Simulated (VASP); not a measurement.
# ZnSe (F-43m) in VASP: relaxation of cell and atoms with LDA

Aim: the relaxation of cell and atoms of ZnSe with LDA.

Program: VASP 6.6.1. These are calculated values, not measurements. Logs are shortened: lines on timing, memory, paths and dates and some standing lists are left out, and cuts for length are marked.

### 1 The cell of the first run

It takes space group F-43m (No. 216, cubic). The conventional cell has a = 5.665 Å, b = 5.665 Å, c = 5.665 Å, α = 90.00°, β = 90.00°, γ = 90.00°. Within 3.2 Å of Zn (site symmetry -43m) lie 4 Se at 2.45 Å. Within 3.2 Å of Se (site symmetry -43m) lie 4 Zn at 2.45 Å.

### 2 Relaxation of cell and atoms, LDA

INCAR

```
  PREC = Accurate
  ENCUT = 500
  EDIFF = 1E-7
  ISMEAR = 0
  SIGMA = 0.02
  LREAL = F
  LASPH = T
  NELM = 120
  ALGO = Normal
  ISIF = 3
  LWAVE = F
  LCHARG = F
  IBRION = 2
  NSW = 100
  EDIFFG = -0.005
  GGA_COMPAT = F
  NELMIN = 4
```

KPOINTS

```
regular mesh
0
Gamma
  8 8 8
```

POSCAR

```
ZnSe
1.0
    0.0000000000      2.8324425400      2.8324425400
    2.8324425400      0.0000000000      2.8324425400
    2.8324425400      2.8324425400      0.0000000000
Zn Se
1 1
Direct
    0.0000000000      0.0000000000      0.0000000000
    0.2500000000      0.2500000000      0.2500000000
```

Potentials or basis: VASP PAW LDA potentials, release 64 (Zn, Se).

On the command line:

```sh
$ cat potpaw_LDA.64/Zn/POTCAR potpaw_LDA.64/Se/POTCAR > POTCAR
$ mpirun -np 1 vasp_std > vasp.out
```

OUTCAR:

```text
PREC = Accurate
   ENCUT = 500
   EDIFF = 1E-7
   ISMEAR = 0
   LREAL = F
   LASPH = T
   NELM = 120
   ISIF = 3
   IBRION = 2
   NSW = 100
   EDIFFG = -0.005
   NELMIN = 4

 ion  position               nearest neighbor table
   1  0.000  0.000  0.000-   2 2.45   2 2.45   2 2.45   2 2.45
   2  0.250  0.250  0.250-   1 2.45   1 2.45   1 2.45   1 2.45

  LATTYP: Found a face centered cubic cell.
 ALAT       =     5.6648850800

  Lattice vectors:

 A1 = (   0.0000000000,   2.8324425400,   2.8324425400)
 A2 = (   2.8324425400,   0.0000000000,   2.8324425400)
 A3 = (   2.8324425400,   2.8324425400,   0.0000000000)

Analysis of symmetry for initial positions (statically):
=====================================================================
 Subroutine PRICEL returns:
 Original cell was already a primitive cell.

 Routine SETGRP: Setting up the symmetry group for a
 face centered cubic supercell.

 Subroutine GETGRP returns: Found 24 space group operations
 (whereof 24 operations were pure point group operations)
 out of a pool of 48 trial point group operations.

The static configuration has the point symmetry T_d .

Analysis of symmetry for dynamics (positions and initial velocities):
=====================================================================
 Subroutine PRICEL returns:
 Original cell was already a primitive cell.

 Routine SETGRP: Setting up the symmetry group for a
 face centered cubic supercell.

 Subroutine GETGRP returns: Found 24 space group operations
 (whereof 24 operations were pure point group operations)
 out of a pool of 48 trial point group operations.

The dynamic configuration has the point symmetry T_d .

 Subroutine INISYM returns: Found 24 space group operations
 (whereof 24 operations are pure point group operations),
 and found     1 'primitive' translations

----------------------------------------------------------------------------------------

                                     Primitive cell

  volume of cell :      45.4478

  direct lattice vectors                    reciprocal lattice vectors
     0.000000000  2.832442540  2.832442540    -0.176526088  0.176526088  0.176526088
     2.832442540  0.000000000  2.832442540     0.176526088 -0.176526088  0.176526088
     2.832442540  2.832442540  0.000000000     0.176526088  0.176526088 -0.176526088

  length of vectors
     4.005678655  4.005678655  4.005678655     0.305752153  0.305752153  0.305752153

  position of ions in fractional coordinates (direct lattice)
     0.000000000  0.000000000  0.000000000
     0.250000000  0.250000000  0.250000000

  ion indices of the primitive-cell ions
   primitive index   ion index
                 1           1
                 2           2

----------------------------------------------------------------------------------------

 KPOINTS: regular mesh

Automatic generation of k-mesh.
 Grid dimensions read from file:
 generate k-points for:    8    8    8

 Generating k-lattice:

  Cartesian coordinates                     Fractional coordinates (reciprocal lattice)
    -0.022065761  0.022065761  0.022065761     0.125000000  0.000000000  0.000000000
     0.022065761 -0.022065761  0.022065761     0.000000000  0.125000000  0.000000000
     0.022065761  0.022065761 -0.022065761     0.000000000  0.000000000  0.125000000

  Length of vectors
     0.038219019  0.038219019  0.038219019

  Shift w.r.t. Gamma in fractional coordinates (k-lattice)
     0.000000000  0.000000000  0.000000000

 Subroutine IBZKPT returns following result:
 ===========================================

 Found     29 irreducible k-points:

 Following reciprocal coordinates:
            Coordinates               Weight
  0.000000  0.000000  0.000000      1.000000
  0.125000  0.000000  0.000000      8.000000
  0.250000  0.000000  0.000000      8.000000
  0.375000  0.000000  0.000000      8.000000
  0.500000  0.000000  0.000000      4.000000
  0.125000  0.125000  0.000000      6.000000
[... 16 lines left out ...]
  0.500000  0.250000  0.125000     48.000000
 -0.375000  0.250000  0.125000     24.000000
 [... further k-points ...]
   k-points           NKPTS =     29   k-points in BZ     NKDIM =     29   number of bands    NBANDS=     13
   number of dos      NEDOS =    301   number of ions     NIONS =      2
   total plane-waves  NPLWV =  27000
   dimension x,y,z NGX =    30 NGY =   30 NGZ =   30
   dimension x,y,z NGXF=    60 NGYF=   60 NGZF=   60
   ions per type =               1   1
   NGX,Y,Z   is equivalent  to a cutoff of  12.45, 12.45, 12.45 a.u.
   NGXF,Y,Z  is equivalent  to a cutoff of  24.90, 24.90, 24.90 a.u.
 SYSTEM =  unknown system
   PREC   = accura    normal or accurate (medium, high low for compatibility)
   ISTART =      0    job   : 0-new  1-cont  2-samecut
   ICHARG =      2    charge: 1-file 2-atom 10-const
   ISPIN  =      1    spin polarized calculation?
   LNONCOLLINEAR =      F non collinear calculations
   LSORBIT =      F    spin-orbit coupling
   LASPH  =      T    aspherical Exc in radial PAW
   ENCUT  =  500.0 eV  36.75 Ry    6.06 a.u.   7.30  7.30  7.30*2*pi/ulx,y,z
   NELM   =    120;   NELMIN=  4; NELMDL= -5     # of ELM steps
   EDIFF  = 0.1E-06   stopping-criterion for ELM
   LREAL  =      F    real-space projection
   EDIFFG = -.5E-02   stopping-criterion for IOM
   NSW    =    100    number of steps for IOM
   IBRION =      2    ionic relax: 0-MD 1-quasi-New 2-CG
   NFREE  =      1    steps in history (QN), initial steepest desc. (CG)
   ISIF   =      3    stress and relaxation
   ISYM   =      2    0-nonsym 1-usesym 2-fastsym
   POTIM  = 0.5000    time-step for ionic-motion
   TEBEG  =    0.0;   TEEND  =   0.0 temperature during run
   PSTRESS=    0.0 pullay stress
   NELECT =      18.0000    total number of electrons
   NUPDOWN=      -1.0000    fix difference up-down
   EMIN   =  10.00;   EMAX   =-10.00  energy-range for DOS
   EFERMI =   0.00;   METHOD = LEGACY
   ISMEAR =     0;   SIGMA  =   0.02  broadening in eV -4-tet -1-fermi 0-gaus
   EFERMI_NEDOS =   21; number of points for ismear=-14 and -15
   IALGO  =     38    algorithm
   IMIX   =      4    mixing-type and parameters
     AMIX     =   0.40;   BMIX     =  1.00
     AMIX_MAG =   1.60;   BMIX_MAG =  1.00
  volume/ion in A,a.u.               =      22.72       153.35
  Fermi-wavevector in a.u.,A,eV,Ry     =   1.202249  2.271922 19.665909  1.445404
  Thomas-Fermi vector in A             =   2.338036
   LORBIT       =      0    0 simple, 1 ext, 2 COOP (PROOUT), +10 PAW based schemes
   GGA     = CA    functional components
   LHFCALC =     F    Hartree Fock is set to
   AEXX    =    0.0000 exact exchange contribution
   IVDW    =     0    specifies the selected vdW correction
   LEPSILON=     F    determine dielectric tensor
   LRPA    =     F    only Hartree local field effects (RPA)
 conjugate gradient relaxation of ions
 non-spin polarized calculation
 Gauss-broadening in eV      SIGMA  =   0.02
  energy-cutoff  :      500.00
  volume of cell :       45.45
 maximum number of plane-waves:      1174
 NGX is ok and might be reduce to    30

--------------------------------------- Ionic step        1  -------------------------------------------

 number of electron      18.0000010 magnetization

 Free energy of the ion-electron system (eV)
  ---------------------------------------------------
  ext. energy  EPLUGINS =         0.00000000
  ---------------------------------------------------
  free energy    TOTEN  =        -7.35162636 eV

  energy without entropy =       -7.35162636  energy(sigma->0) =       -7.35162636

------------------------ aborting loop because EDIFF is reached ----------------------------------------

  FORCE on cell =-STRESS in cart. coord.  units (eV):
  Direction    XX          YY          ZZ          XY          YZ          ZX
  --------------------------------------------------------------------------------------
  -------------------------------------------------------------------------------------
  Total       -0.8548870     -0.8548870     -0.8548870      0.0000000     -0.0000000      0.0000000
  in kB      -30.1374131    -30.1374131    -30.1374131      0.0000000     -0.0000000      0.0000000
  external PRESSURE =     -30.1374131 kB  Pullay stress =       0.0000000 kB
[... 57 lines left out ...]
  energy  without entropy=       -7.3696268164  energy(sigma->0) =       -7.36962682

--------------------------------------- Ionic step        3  -------------------------------------------

 number of electron      17.9999987 magnetization

 Free energy of the ion-electron system (eV)
  ---------------------------------------------------
  ext. energy  EPLUGINS =         0.00000000
  ---------------------------------------------------
  free energy    TOTEN  =        -7.37202468 eV

  energy without entropy =       -7.37202468  energy(sigma->0) =       -7.37202468

 E-fermi :   2.0556     XC(G=0):  -9.9150

 val. band max:        1.9445658465   @ k =   0.0000   0.0000   0.0000
 cond. band min:       3.2128525921   @ k =   0.0000   0.0000   0.0000
 fundamental gap:      1.2682867456
 Fermi energy:         2.0555769537

 k-point     1 :       0.0000    0.0000    0.0000
  band No.  band energies     occupation
      1     -11.6669      2.00000
      2      -4.9200      2.00000
      3      -4.9200      2.00000
      4      -4.9200      2.00000
      5      -4.5162      2.00000
      6      -4.5162      2.00000
      7       1.9446      2.00000
      8       1.9446      2.00000
      9       1.9446      2.00000
     10       3.2129      0.00000
     11       7.6297      0.00000
     12       7.6297      0.00000
     13       7.6297      0.00000
[... 353 lines left out ...]
 k-point    24 :      -0.3750    0.2500    0.1250
  band No.  band energies     occupation
      1     -10.6398      2.00000
      2      -4.8116      2.00000
      3      -4.7674      2.00000
      4      -4.5562      2.00000
      5      -4.5091      2.00000
      6      -4.2797      2.00000
      7      -3.2900      2.00000
      8      -0.6786      2.00000
      9       0.3374      2.00000
     10       6.1837      0.00000
     11       7.3092      0.00000
     12       9.3713      0.00000
     13      10.6282      0.00000

 [... further k-points ...]
[... 5 lines left out ...]
  --------------------------------------------------------------------------------------
  -------------------------------------------------------------------------------------
  Total       -0.0011914     -0.0011914     -0.0011914     -0.0000000     -0.0000000     -0.0000000
  in kB       -0.0440172     -0.0440172     -0.0440172     -0.0000000     -0.0000000     -0.0000000
  external PRESSURE =      -0.0440172 kB  Pullay stress =       0.0000000 kB
[... 17 lines left out ...]
  FREE ENERGIE OF THE ION-ELECTRON SYSTEM (eV)
  ---------------------------------------------------
  free  energy   TOTEN  =        -7.3720246779 eV

  energy  without entropy=       -7.3720246779  energy(sigma->0) =       -7.37202468

 reached required accuracy - stopping structural energy minimisation
```

Run time: 23 s. Hardware: 1 thread of Intel Xeon 8481C, shared host; peak memory 0.16 GiB.

What came out:

| Item | Value |
| --- | --- |
| Free energy | -7.3720 eV |
| Relaxed volume | 21.68 Å³/atom |
| Relaxed cell | a = 3.944 Å, b = 3.944 Å, c = 3.944 Å, α = 60.00°, β = 60.00°, γ = 60.00° |
| Space group after relaxing (to 0.1 Å) | F-43m (No. 216) |
| Energy gained by relaxing | 10.2 meV/atom |
| Ionic steps | 3 |
| Pressure after relaxing | 0.0 GPa |
| Band gap on the k mesh | 1.27 eV |

The path:
```csv
step,energy change (eV),largest force (eV/Å),pressure (GPa),volume (Å³)
1,0.0000,0.0000,-3.01,45.45
2,-0.0180,0.0000,1.14,42.69
3,-0.0204,0.0000,0.00,43.36
```

Final structure:
```
Zn Se
1.0
     0.00000    2.78849    2.78849
     2.78849    0.00000    2.78849
     2.78849    2.78849    0.00000
Zn Se
1 1
Direct
  0.00000 0.00000 0.00000
  0.25000 0.25000 0.25000
```
